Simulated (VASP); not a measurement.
# ZrH5 (P-4m2) in VASP: relaxation of cell and atoms with PBE

Aim: the relaxation of cell and atoms of ZrH5 with PBE.

Everything below comes from runs of VASP 6.6.1. Logs are shortened: lines on timing, memory, paths and dates and some standing lists are left out, and cuts for length are marked.

## 1. The cell of the first run

Symmetry: P-4m2, No. 115, tetragonal system. Conventional cell: a = 3.643 Å, b = 3.643 Å, c = 4.672 Å, α = 90.00°, β = 90.00°, γ = 90.00°. Zr (site symmetry -4m2) has 24 H at 2.67 to 3.48 Å within 3.5 Å. Within 1.4 Å of H (site symmetry m) lie 2 H at 1.02 to 1.11 Å. H (site symmetry -4m2) has 4 H at 1.02 Å within 1.4 Å.

The cell was generated, and may not be a known phase.

## 2. Relaxation of cell and atoms, PBE

Contents of INCAR:

```
PREC = Accurate
ENCUT = 500
EDIFF = 1E-7
ISMEAR = 0
SIGMA = 0.2
LREAL = False
LASPH = True
NELM = 120
ALGO = Normal
ISIF = 3
LWAVE = False
LCHARG = False
GGA = PE
IBRION = 2
NSW = 36
EDIFFG = -0.08
GGA_COMPAT = False
NELMIN = 4
```

Contents of KPOINTS:

```
Automatic mesh
0
Gamma
  5 5 4
```

Contents of POSCAR:

```
ZrH5
1.0
    3.6430717100      0.0000000000      0.0000000000
    0.0000000000      3.6430717100      0.0000000000
    0.0000000000      0.0000000000      4.6718948500
Zr H
1 5
Direct
    0.5000000000      0.5000000000      0.0000000000
    0.1527573000      0.0000000000      0.6836227700
    0.8472427000      0.0000000000      0.6836227700
    0.0000000000      0.8472427000      0.3163772300
    0.0000000000      0.1527573000      0.3163772300
    0.0000000000      0.0000000000      0.5000000000
```

Potentials or basis: VASP PAW PBE potentials, release 64 (Zr_sv, H).

The run is started by

```sh
$ cat potpaw_PBE.64/Zr_sv/POTCAR potpaw_PBE.64/H/POTCAR > POTCAR
$ mpirun -np 1 vasp_std > vasp.out
```

OUTCAR:

```text
PREC = Accurate
   ENCUT = 500
   EDIFF = 1E-7
   ISMEAR = 0
   LREAL = False
   LASPH = True
   NELM = 120
   ISIF = 3
   GGA = PE
   IBRION = 2
   NSW = 36
   EDIFFG = -0.08
   NELMIN = 4

 ion  position               nearest neighbor table
   1  0.500  0.500  0.000-
   2  0.153  0.000  0.684-
   3  0.847  0.000  0.684-
   4  0.000  0.847  0.316-
   5  0.000  0.153  0.316-
   6  0.000  0.000  0.500-

  LATTYP: Found a simple tetragonal cell.
 ALAT       =     3.6430717100
 C/A-ratio  =     1.2824054045

  Lattice vectors:

 A1 = (   3.6430717100,   0.0000000000,   0.0000000000)
 A2 = (   0.0000000000,   3.6430717100,   0.0000000000)
 A3 = (   0.0000000000,   0.0000000000,   4.6718948500)

Analysis of symmetry for initial positions (statically):
=====================================================================
 Subroutine PRICEL returns:
 Original cell was already a primitive cell.

 Routine SETGRP: Setting up the symmetry group for a
 simple tetragonal supercell.

 Subroutine GETGRP returns: Found  8 space group operations
 (whereof  8 operations were pure point group operations)
 out of a pool of 16 trial point group operations.

The static configuration has the point symmetry D_2d.

Analysis of symmetry for dynamics (positions and initial velocities):
=====================================================================
 Subroutine PRICEL returns:
 Original cell was already a primitive cell.

 Routine SETGRP: Setting up the symmetry group for a
 simple tetragonal supercell.

 Subroutine GETGRP returns: Found  8 space group operations
 (whereof  8 operations were pure point group operations)
 out of a pool of 16 trial point group operations.

The dynamic configuration has the point symmetry D_2d.

 Subroutine INISYM returns: Found  8 space group operations
 (whereof  8 operations are pure point group operations),
 and found     1 'primitive' translations

----------------------------------------------------------------------------------------

                                     Primitive cell

  volume of cell :      62.0053

  direct lattice vectors                    reciprocal lattice vectors
     3.643071710  0.000000000  0.000000000     0.274493636  0.000000000  0.000000000
     0.000000000  3.643071710  0.000000000     0.000000000  0.274493636  0.000000000
     0.000000000  0.000000000  4.671894850     0.000000000  0.000000000  0.214045913

  length of vectors
     3.643071710  3.643071710  4.671894850     0.274493636  0.274493636  0.214045913

  position of ions in fractional coordinates (direct lattice)
     0.500000000  0.500000000  0.000000000
     0.152757300  0.000000000  0.683622770
     0.847242700  0.000000000  0.683622770
     0.000000000  0.847242700  0.316377230
     0.000000000  0.152757300  0.316377230
     0.000000000  0.000000000  0.500000000

  ion indices of the primitive-cell ions
   primitive index   ion index
                 1           1
                 2           2
                 3           3
                 4           4
                 5           5
                 6           6

----------------------------------------------------------------------------------------

 KPOINTS: Automatic mesh

Automatic generation of k-mesh.
 Grid dimensions read from file:
 generate k-points for:    5    5    4

 Generating k-lattice:

  Cartesian coordinates                     Fractional coordinates (reciprocal lattice)
     0.054898727  0.000000000  0.000000000     0.200000000  0.000000000  0.000000000
     0.000000000  0.054898727  0.000000000     0.000000000  0.200000000  0.000000000
     0.000000000  0.000000000  0.053511478     0.000000000  0.000000000  0.250000000

  Length of vectors
     0.054898727  0.054898727  0.053511478

  Shift w.r.t. Gamma in fractional coordinates (k-lattice)
     0.000000000  0.000000000  0.000000000

 Subroutine IBZKPT returns following result:
 ===========================================

 Found     18 irreducible k-points:

 Following reciprocal coordinates:
            Coordinates               Weight
  0.000000  0.000000  0.000000      1.000000
  0.200000  0.000000  0.000000      4.000000
  0.400000  0.000000  0.000000      4.000000
  0.200000  0.200000  0.000000      4.000000
  0.400000  0.200000  0.000000      8.000000
  0.400000  0.400000  0.000000      4.000000
[... 10 lines left out ...]
  0.400000  0.200000  0.500000      8.000000
  0.400000  0.400000  0.500000      4.000000
   k-points           NKPTS =     18   k-points in BZ     NKDIM =     18   number of bands    NBANDS=     12
   number of dos      NEDOS =    301   number of ions     NIONS =      6
   total plane-waves  NPLWV =  28224
   dimension x,y,z NGX =    28 NGY =   28 NGZ =   36
   dimension x,y,z NGXF=    56 NGYF=   56 NGZF=   72
   ions per type =               1   5
   NGX,Y,Z   is equivalent  to a cutoff of  12.78, 12.78, 12.81 a.u.
   NGXF,Y,Z  is equivalent  to a cutoff of  25.55, 25.55, 25.62 a.u.
 SYSTEM =  unknown system
   PREC   = accura    normal or accurate (medium, high low for compatibility)
   ISTART =      0    job   : 0-new  1-cont  2-samecut
   ICHARG =      2    charge: 1-file 2-atom 10-const
   ISPIN  =      1    spin polarized calculation?
   LNONCOLLINEAR =      F non collinear calculations
   LSORBIT =      F    spin-orbit coupling
   LASPH  =      T    aspherical Exc in radial PAW
   ENCUT  =  500.0 eV  36.75 Ry    6.06 a.u.   6.64  6.64  8.52*2*pi/ulx,y,z
   NELM   =    120;   NELMIN=  4; NELMDL= -5     # of ELM steps
   EDIFF  = 0.1E-06   stopping-criterion for ELM
   LREAL  =      F    real-space projection
   EDIFFG = -.8E-01   stopping-criterion for IOM
   NSW    =     36    number of steps for IOM
   IBRION =      2    ionic relax: 0-MD 1-quasi-New 2-CG
   NFREE  =      1    steps in history (QN), initial steepest desc. (CG)
   ISIF   =      3    stress and relaxation
   ISYM   =      2    0-nonsym 1-usesym 2-fastsym
   POTIM  = 0.5000    time-step for ionic-motion
   TEBEG  =    0.0;   TEEND  =   0.0 temperature during run
   PSTRESS=    0.0 pullay stress
   NELECT =      17.0000    total number of electrons
   NUPDOWN=      -1.0000    fix difference up-down
   EMIN   =  10.00;   EMAX   =-10.00  energy-range for DOS
   EFERMI =   0.00;   METHOD = LEGACY
   ISMEAR =     0;   SIGMA  =   0.20  broadening in eV -4-tet -1-fermi 0-gaus
   EFERMI_NEDOS =   21; number of points for ismear=-14 and -15
   IALGO  =     38    algorithm
   IMIX   =      4    mixing-type and parameters
     AMIX     =   0.40;   BMIX     =  1.00
     AMIX_MAG =   1.60;   BMIX_MAG =  1.00
  volume/ion in A,a.u.               =      10.33        69.74
  Fermi-wavevector in a.u.,A,eV,Ry     =   1.063526  2.009774 15.389394  1.131089
  Thomas-Fermi vector in A             =   2.199014
   LORBIT       =      0    0 simple, 1 ext, 2 COOP (PROOUT), +10 PAW based schemes
   GGA     = PE    functional components
   LHFCALC =     F    Hartree Fock is set to
   AEXX    =    0.0000 exact exchange contribution
   IVDW    =     0    specifies the selected vdW correction
   LEPSILON=     F    determine dielectric tensor
   LRPA    =     F    only Hartree local field effects (RPA)
 conjugate gradient relaxation of ions
 non-spin polarized calculation
 Gauss-broadening in eV      SIGMA  =   0.20
  energy-cutoff  :      500.00
  volume of cell :       62.01
 maximum number of plane-waves:      1593
 NGX is ok and might be reduce to    28

--------------------------------------- Ionic step        1  -------------------------------------------

 number of electron      17.0000001 magnetization

 Free energy of the ion-electron system (eV)
  ---------------------------------------------------
  ext. energy  EPLUGINS =         0.00000000
  ---------------------------------------------------
  free energy    TOTEN  =       -19.29163362 eV

  energy without entropy =      -19.22276756  energy(sigma->0) =      -19.25720059

------------------------ aborting loop because EDIFF is reached ----------------------------------------

  FORCE on cell =-STRESS in cart. coord.  units (eV):
  Direction    XX          YY          ZZ          XY          YZ          ZX
  --------------------------------------------------------------------------------------
  -------------------------------------------------------------------------------------
  Total       -4.8852052     -4.8852052     -0.3472078      0.0000000      0.0000000      0.0000000
  in kB     -126.2306711   -126.2306711     -8.9716339      0.0000000      0.0000000      0.0000000
  external PRESSURE =     -87.1443254 kB  Pullay stress =       0.0000000 kB
[... 25 lines left out ...]
  energy  without entropy=      -19.2227675606  energy(sigma->0) =      -19.25720059

--------------------------------------- Ionic step        2  -------------------------------------------

 number of electron      17.0000002 magnetization

 E-fermi :   3.6901     XC(G=0):  -9.1281

 val. band max:        3.6707598597   @ k =   0.4000   0.2000   0.0000
 cond. band min:       3.7194403032   @ k =   0.4000   0.4000   0.2500
 fundamental gap:      0.0486804435
 Fermi energy:         3.6900775175

 k-point     1 :       0.0000    0.0000    0.0000
  band No.  band energies     occupation
      1     -46.2055      2.00000
      2     -24.2738      2.00000
      3     -24.0197      2.00000
      4     -24.0197      2.00000
      5      -8.4126      2.00000
      6      -2.2148      2.00000
      7       1.2345      2.00000
      8       2.6354      2.00000
      9       3.8369      0.29906
     10       4.7505      0.00000
     11       4.7505      0.00000
     12       6.1387      0.00000
[... 326 lines left out ...]
  FREE ENERGIE OF THE ION-ELECTRON SYSTEM (eV)
  ---------------------------------------------------
  free  energy   TOTEN  =       -21.4109896091 eV

  energy  without entropy=      -21.3757705393  energy(sigma->0) =      -21.39338007

 E-fermi :   4.5834     XC(G=0):  -9.7482

 val. band max:        4.4922319562   @ k =   0.4000   0.2000   0.2500
 cond. band min:       4.6013338131   @ k =   0.2000   0.2000   0.2500
 fundamental gap:      0.1091018569
 Fermi energy:         4.5834026932

 k-point     1 :       0.0000    0.0000    0.0000
  band No.  band energies     occupation
      1     -44.8182      2.00000
      2     -23.0173      2.00000
      3     -22.6566      2.00000
      4     -22.6566      2.00000
      5      -5.8816      2.00000
      6      -1.9661      2.00000
      7       2.2879      2.00000
      8       4.4564      1.63067
      9       5.3956      0.00000
     10       5.3956      0.00000
     11       6.2284      0.00000
     12       7.4406      0.00000
[... 241 lines left out ...]
 k-point    18 :       0.4000    0.4000    0.5000
  band No.  band energies     occupation
      1     -44.7636      2.00000
      2     -22.9799      2.00000
      3     -22.9773      2.00000
      4     -22.9339      2.00000
      5      -2.4809      2.00000
      6      -1.9014      2.00000
      7       0.2446      2.00000
      8       0.3551      2.00000
      9       5.5393      0.00000
     10       5.7787      0.00000
     11       6.8410      0.00000
     12       8.2509      0.00000

[... ionic steps 4 to 19 ...]

--------------------------------------- Ionic step       20  -------------------------------------------

 number of electron      17.0000001 magnetization

------------------------ aborting loop because EDIFF is reached ----------------------------------------

  FORCE on cell =-STRESS in cart. coord.  units (eV):
  Direction    XX          YY          ZZ          XY          YZ          ZX
  --------------------------------------------------------------------------------------
  -------------------------------------------------------------------------------------
  Total       -0.5302347     -0.5302347     -0.1795508      0.0000000      0.0000000      0.0000000
  in kB      -20.9013151    -20.9013151     -7.0777106      0.0000000      0.0000000      0.0000000
  external PRESSURE =     -16.2934470 kB  Pullay stress =       0.0000000 kB
[... 65 lines left out ...]
  energy  without entropy=      -22.8787702696  energy(sigma->0) =      -22.89481157

--------------------------------------- Ionic step       22  -------------------------------------------

 number of electron      17.0000002 magnetization

 Free energy of the ion-electron system (eV)
  ---------------------------------------------------
  ext. energy  EPLUGINS =         0.00000000
  ---------------------------------------------------
  free energy    TOTEN  =       -22.92461810 eV

  energy without entropy =      -22.89137357  energy(sigma->0) =      -22.90799583

 E-fermi :   5.9196     XC(G=0): -10.5972

 val. band max:        5.9154094566   @ k =   0.4000   0.0000   0.5000
 cond. band min:       6.0272045902   @ k =   0.4000   0.2000   0.2500
 fundamental gap:      0.1117951336
 Fermi energy:         5.9195625837

 k-point     1 :       0.0000    0.0000    0.0000
  band No.  band energies     occupation
      1     -43.1234      2.00000
      2     -21.0721      2.00000
      3     -21.0444      2.00000
      4     -21.0444      2.00000
      5      -5.5684      2.00000
      6       1.1115      2.00000
      7       4.3290      2.00000
      8       6.4371      0.00025
      9       6.4371      0.00025
     10       7.7353      0.00000
     11       8.4410      0.00000
     12       9.0255      0.00000
[... 286 lines left out ...]
  FREE ENERGIE OF THE ION-ELECTRON SYSTEM (eV)
  ---------------------------------------------------
  free  energy   TOTEN  =       -22.9246180985 eV

  energy  without entropy=      -22.8913735704  energy(sigma->0) =      -22.90799583

 reached required accuracy - stopping structural energy minimisation
```

Run time: 4.8 min. Hardware: 1 thread of Intel Xeon (Emerald Rapids), shared host; peak memory 0.19 GiB.

What came out:

* Free energy: -22.9246 eV
* Relaxed volume: 6.70 Å³/atom
* Relaxed cell: a = 3.480 Å, b = 3.480 Å, c = 3.321 Å, α = 90.00°, β = 90.00°, γ = 90.00°
* Space group after relaxing (to 0.1 Å): P-4m2 (No. 115)
* Energy gained by relaxing: 605.5 meV/atom
* Ionic steps: 22
* Pressure after relaxing: 0.0 GPa
* Largest force after relaxing: 0.063 eV/Å
* Band gap on the k mesh: zero (an odd number of electrons rules out a gap without spin polarisation)

Forces on the atoms (eV/Å):
```
Zr   0.000  0.000  0.000
H    0.038  0.000  0.050
H   -0.038  0.000  0.050
H    0.000 -0.038 -0.050
H    0.000  0.038 -0.050
H    0.000  0.000  0.000
```

Step by step:
```
step  energy change (eV)  largest force (eV/Å)  pressure (GPa)  volume (Å³)
   1              0.0000                1.6549           -8.71        62.01
   2             -0.8110                1.2472           -9.48        57.07
   3             -2.1194                1.0038            1.84        43.56
   4             -2.1139                0.9484            5.15        42.28
   5             -2.1213                0.9737            3.62        42.84
   6             -2.4553                0.7114            3.45        43.05
   7             -2.6405                0.7356            8.29        43.63
   8             -2.7335                0.3948            5.60        43.43
   9             -2.9752                0.1975           -3.69        47.18
  10             -2.9901                0.1315           -6.18        48.49
  11             -3.2742                0.1883           -5.17        45.82
  12             -2.8545                0.6196           10.68        36.69
  13             -3.3911                0.3159           -2.80        43.64
  14             -3.4174                0.3913           -0.98        42.15
  15             -3.5089                0.3857           -0.49        41.14
  16             -3.5412                0.4448            3.98        38.15
  17             -3.5942                0.2360            0.84        39.85
  18             -3.6035                0.1502            2.02        39.08
  19             -3.6055                0.1532            1.62        39.32
  20             -3.6181                0.1560           -1.63        40.64
  21             -3.6192                0.1418           -0.95        40.35
  22             -3.6330                0.0629           -0.01        40.21
```

Final structure:
```
CELL_PARAMETERS angstrom
3.47970 0.00000 0.00000
0.00000 3.47970 0.00000
0.00000 0.00000 3.32123
ATOMIC_POSITIONS crystal
Zr 0.50000 0.50000 0.00000
H 0.27579 0.00000 0.74838
H 0.72421 0.00000 0.74838
H 0.00000 0.72421 0.25161
H 0.00000 0.27579 0.25161
H 0.00000 0.00000 0.50000
```

Caveat: the volume moved by over 15 % at a fixed basis, so the end points are rough; an odd number of electrons without spin polarisation forces a metal; a magnetic or distorted state may lie lower; the relaxation stopped at a loose force limit of 0.08 eV/Å, so its end isn't a converged minimum.

The gap in the log of VASP goes by the Fermi energy; the results here count the filled bands.